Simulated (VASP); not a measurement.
# TaIr2PtAu3 (P4/mmm) in VASP: single point with PBE

Aim: the single point of TaIr2PtAu3 with PBE.

Program: VASP 6.6.1. These are calculated values, not measurements. Logs are shortened: lines on timing, memory, paths and dates and some standing lists are left out, and cuts for length are marked.

### 1 The cell of the first run

Symmetry: P4/mmm, No. 123, tetragonal system. Conventional cell: a = 5.236 Å, b = 5.236 Å, c = 6.945 Å, α = 90.00°, β = 90.00°, γ = 90.00°. Ta (site symmetry 4/mmm) has 2 Ir at 2.27 Å and 4 Au at 2.62 Å within 3.0 Å. Ir (site symmetry 4mm) has 1 Ta at 2.27 Å and 1 Ir at 2.40 Å within 3.0 Å. Within 4.6 Å of Pt (site symmetry 4/mmm) lie 10 Au at 3.47 to 4.35 Å and 8 Ir at 3.89 Å. Au (site symmetry 4/mmm) has 4 Au at 2.62 Å and 2 Pt at 3.47 Å within 3.5 Å. Au (site symmetry mmm) has 2 Ta at 2.62 Å and 2 Au at 2.62 Å and 4 Ir at 3.47 Å within 3.5 Å.

The cell was generated, and may not be a known phase.

### 2 Single point, PBE

The input, INCAR:

```
PREC = Accurate ; ENCUT = 500
EDIFF = 1E-6 ; ISMEAR = 0
SIGMA = 0.2 ; LREAL = F
LASPH = T ; NELM = 120
ALGO = Normal ; ISIF = 2
LWAVE = F ; LCHARG = F
GGA = PE ; NBANDS = 45
GGA_COMPAT = F
```

The input, KPOINTS:

```
regular mesh
0
Gamma
  4 4 3
```

The input, POSCAR:

```
TaIr2PtAu3
1.0
    5.2356975914      0.0000000000      0.0000000000
    0.0000000000      5.2356975914      0.0000000000
    0.0000000000      0.0000000000      6.9450843798
Ta Ir Pt Au
1 2 1 3
Direct
    0.0000000000      0.0000000000      0.5000000000
    0.0000000000      0.0000000000      0.1727525077
    0.0000000000      0.0000000000      0.8272474923
    0.5000000000      0.5000000000      0.0000000000
    0.5000000000      0.5000000000      0.5000000000
    0.0000000000      0.5000000000      0.5000000000
    0.5000000000      0.0000000000      0.5000000000
```

Potentials or basis: VASP PAW PBE potentials, release 64 (Ta_pv, Ir, Pt, Au).

Command:

```
cat potpaw_PBE.64/Ta_pv/POTCAR potpaw_PBE.64/Ir/POTCAR potpaw_PBE.64/Pt/POTCAR potpaw_PBE.64/Au/POTCAR > POTCAR
mpirun -np 1 vasp_std > vasp.out
```

OUTCAR:

```text
PREC = Accurate
   ENCUT = 500
   EDIFF = 1E-6
   ISMEAR = 0
   LREAL = F
   LASPH = T
   NELM = 120
   ISIF = 2
   GGA = PE

 ion  position               nearest neighbor table
   1  0.000  0.000  0.500-   2 2.27   3 2.27   6 2.62   7 2.62   6 2.62   7 2.62
   2  0.000  0.000  0.173-   1 2.27   3 2.40   6 3.47   7 3.47   6 3.47   7 3.47
   3  0.000  0.000  0.827-   1 2.27   2 2.40   6 3.47   7 3.47   6 3.47   7 3.47
   4  0.500  0.500  0.000-   5 3.47   5 3.47
   5  0.500  0.500  0.500-   6 2.62   7 2.62   7 2.62   6 2.62   4 3.47   4 3.47
   6  0.000  0.500  0.500-   1 2.62   5 2.62   1 2.62   5 2.62   3 3.47   2 3.47   3 3.47   2 3.47

   7  0.500  0.000  0.500-   1 2.62   5 2.62   5 2.62   1 2.62   3 3.47   2 3.47   2 3.47   3 3.47

  LATTYP: Found a simple tetragonal cell.
 ALAT       =     5.2356975914
 C/A-ratio  =     1.3264869215

  Lattice vectors:

 A1 = (   5.2356975914,   0.0000000000,   0.0000000000)
 A2 = (   0.0000000000,   5.2356975914,   0.0000000000)
 A3 = (   0.0000000000,   0.0000000000,   6.9450843798)

Analysis of symmetry for initial positions (statically):
=====================================================================
 Subroutine PRICEL returns:
 Original cell was already a primitive cell.

 Routine SETGRP: Setting up the symmetry group for a
 simple tetragonal supercell.

 Subroutine GETGRP returns: Found 16 space group operations
 (whereof 16 operations were pure point group operations)
 out of a pool of 16 trial point group operations.

The static configuration has the point symmetry D_4h.

Analysis of symmetry for dynamics (positions and initial velocities):
=====================================================================
 Subroutine PRICEL returns:
 Original cell was already a primitive cell.

 Routine SETGRP: Setting up the symmetry group for a
 simple tetragonal supercell.

 Subroutine GETGRP returns: Found 16 space group operations
 (whereof 16 operations were pure point group operations)
 out of a pool of 16 trial point group operations.

The dynamic configuration has the point symmetry D_4h.

 Subroutine INISYM returns: Found 16 space group operations
 (whereof 16 operations are pure point group operations),
 and found     1 'primitive' translations

----------------------------------------------------------------------------------------

                                     Primitive cell
[... 91 lines left out ...]
   NSW    =      0    number of steps for IOM
   IBRION =     -1    ionic relax: 0-MD 1-quasi-New 2-CG
   NFREE  =      0    steps in history (QN), initial steepest desc. (CG)
   ISIF   =      2    stress and relaxation
   ISYM   =      2    0-nonsym 1-usesym 2-fastsym
   POTIM  = 0.5000    time-step for ionic-motion
   TEBEG  =    0.0;   TEEND  =   0.0 temperature during run
   PSTRESS=    0.0 pullay stress
   NELECT =      72.0000    total number of electrons
   NUPDOWN=      -1.0000    fix difference up-down
   EMIN   =  10.00;   EMAX   =-10.00  energy-range for DOS
   EFERMI =   0.00;   METHOD = LEGACY
   ISMEAR =     0;   SIGMA  =   0.20  broadening in eV -4-tet -1-fermi 0-gaus
   EFERMI_NEDOS =   21; number of points for ismear=-14 and -15
   IALGO  =     38    algorithm
   IMIX   =      4    mixing-type and parameters
     AMIX     =   0.40;   BMIX     =  1.00
     AMIX_MAG =   1.60;   BMIX_MAG =  1.00
  volume/ion in A,a.u.               =      27.20       183.54
  Fermi-wavevector in a.u.,A,eV,Ry     =   1.183887  2.237221 19.069757  1.401588
  Thomas-Fermi vector in A             =   2.320112
   LORBIT       =      0    0 simple, 1 ext, 2 COOP (PROOUT), +10 PAW based schemes
   GGA     = PE    functional components
   LHFCALC =     F    Hartree Fock is set to
   AEXX    =    0.0000 exact exchange contribution
   IVDW    =     0    specifies the selected vdW correction
   LEPSILON=     F    determine dielectric tensor
   LRPA    =     F    only Hartree local field effects (RPA)
 non-spin polarized calculation
 Gauss-broadening in eV      SIGMA  =   0.20
  energy-cutoff  :      500.00
  volume of cell :      190.38
 maximum number of plane-waves:      4877
 NGX is ok and might be reduce to    40

 number of electron      72.0000004 magnetization

 Free energy of the ion-electron system (eV)
  ---------------------------------------------------
  ext. energy  EPLUGINS =         0.00000000
  ---------------------------------------------------
  free energy    TOTEN  =       -33.36960025 eV

  energy without entropy =      -33.19286600  energy(sigma->0) =      -33.28123313

 E-fermi :   2.8990     XC(G=0):  -9.8308

 val. band max:        2.8353711293   @ k =   0.5000   0.0000   0.3333
 cond. band min:       2.9016030519   @ k =   0.5000   0.5000   0.0000
 fundamental gap:      0.0662319226
 Fermi energy:         2.8989873417

 k-point     1 :       0.0000    0.0000    0.0000
  band No.  band energies     occupation
      1     -31.8887      2.00000
      2     -31.8767      2.00000
      3     -31.8767      2.00000
      4      -4.6169      2.00000
      5      -3.3910      2.00000
      6      -3.3571      2.00000
[... 565 lines left out ...]
     44       4.5007      0.00000
     45       7.0077      0.00000

------------------------ aborting loop because EDIFF is reached ----------------------------------------

  FORCE on cell =-STRESS in cart. coord.  units (eV):
  Direction    XX          YY          ZZ          XY          YZ          ZX
  --------------------------------------------------------------------------------------
  -------------------------------------------------------------------------------------
  Total        0.3341335      0.3341335      0.5733278      0.0000000     -0.0000000     -0.0000000
  in kB        2.8119264      2.8119264      4.8248852      0.0000000     -0.0000000     -0.0000000
  external PRESSURE =       3.4829127 kB  Pullay stress =       0.0000000 kB

 VOLUME and BASIS-vectors are now :
 -----------------------------------------------------------------------------
  energy-cutoff  :      500.00
  volume of cell :      190.38
      direct lattice vectors                 reciprocal lattice vectors
     5.235697591  0.000000000  0.000000000     0.190996516  0.000000000  0.000000000
     0.000000000  5.235697591  0.000000000     0.000000000  0.190996516  0.000000000
     0.000000000  0.000000000  6.945084380     0.000000000  0.000000000  0.143986732

 POSITION                                       TOTAL-FORCE (eV/Angst)
 -----------------------------------------------------------------------------------
      0.00000      0.00000      3.47254         0.000000      0.000000      0.000000
      0.00000      0.00000      1.19978         0.000000      0.000000     -0.067138
      0.00000      0.00000      5.74530         0.000000     -0.000000      0.067138
      2.61785      2.61785      0.00000         0.000000      0.000000      0.000000
      2.61785      2.61785      3.47254         0.000000      0.000000      0.000000
      0.00000      2.61785      3.47254         0.000000      0.000000      0.000000
      2.61785      0.00000      3.47254         0.000000      0.000000      0.000000
 -----------------------------------------------------------------------------------
    total drift:                               -0.000000      0.000000     -0.000000

  FREE ENERGIE OF THE ION-ELECTRON SYSTEM (eV)
  ---------------------------------------------------
  free  energy   TOTEN  =       -33.3696002477 eV

  energy  without entropy=      -33.1928660049  energy(sigma->0) =      -33.28123313
```

OSZICAR:

```text
N       E                     dE             d eps       ncg     rms          rms(c)
DAV:   1     0.538583206119E+03    0.53858E+03   -0.33627E+04  1152   0.143E+03
DAV:   2     0.572783087305E+01   -0.53286E+03   -0.50333E+03  1100   0.350E+02
DAV:   3    -0.335631705318E+02   -0.39291E+02   -0.36116E+02  1340   0.886E+01
DAV:   4    -0.357097773596E+02   -0.21466E+01   -0.20916E+01  1339   0.213E+01
DAV:   5    -0.357868810489E+02   -0.77104E-01   -0.76975E-01  1352   0.397E+00    0.217E+01
DAV:   6    -0.347507587884E+02    0.10361E+01   -0.20485E+01  1362   0.272E+01    0.171E+01
DAV:   7    -0.343588359161E+02    0.39192E+00   -0.15129E+01  1366   0.147E+01    0.110E+01
DAV:   8    -0.339332441939E+02    0.42559E+00   -0.41919E+00  1564   0.140E+01    0.764E+00
DAV:   9    -0.336728774967E+02    0.26037E+00   -0.32469E+00  1656   0.123E+01    0.436E+00
DAV:  10    -0.333740121784E+02    0.29887E+00   -0.82370E-01  1612   0.505E+00    0.103E+00
DAV:  11    -0.333712936763E+02    0.27185E-02   -0.50957E-02  1249   0.114E+00    0.775E-01
DAV:  12    -0.333712941071E+02   -0.43086E-06   -0.22228E-02  1208   0.730E-01    0.340E-01
DAV:  13    -0.333696257781E+02    0.16683E-02   -0.55936E-03  1271   0.348E-01    0.675E-02
DAV:  14    -0.333696092252E+02    0.16553E-04   -0.35332E-04  1297   0.864E-02    0.463E-02
DAV:  15    -0.333696102766E+02   -0.10514E-05   -0.14473E-04  1378   0.474E-02    0.268E-02
DAV:  16    -0.333696002050E+02    0.10072E-04   -0.23932E-05  1117   0.181E-02    0.397E-03
DAV:  17    -0.333696002477E+02   -0.42704E-07   -0.90039E-07   744   0.589E-03
   1 F= -.33369600E+02 E0= -.33281233E+02  d E =-.176734E+00
```

Wall time 2.6 min (1 thread of Intel Xeon 8481C, shared host); peak memory 0.35 GiB.

What came out:

```yaml
Free_energy: -33.3696 eV
Pressure: 0.3 GPa
Largest_force: 0.067 eV/Å
Band_gap_on_the_k_mesh: zero (bands 36 and 37 overlap by 1.12 eV)
```

Forces on the atoms (eV/Å):
```
Ta   0.000  0.000  0.000
Ir   0.000  0.000 -0.067
Ir   0.000  0.000  0.067
Pt   0.000  0.000  0.000
Au   0.000  0.000  0.000
Au   0.000  0.000  0.000
Au   0.000  0.000  0.000
```

Stress tensor (GPa, compression positive):
```
0.28 0.00 0.00
0.00 0.28 0.00
0.00 0.00 0.48
```

Levels at points of the mesh, in eV from the Fermi level:
```
           k point  band 34  band 35  band 36  band 37  band 38  band 39
(0.00, 0.00, 0.00)    -0.12     0.00     0.87     0.87     0.89     1.56
(0.50, 0.00, 0.00)    -0.34    -0.09     0.10     0.13     0.80     1.14
(0.50, 0.50, 0.00)    -0.38    -0.25    -0.07     0.00     0.24     0.73
```

Caveat: spin-orbit coupling is left out, which moves the levels of the heavy elements.

The gap in the log of VASP goes by the Fermi energy; the results here count the filled bands.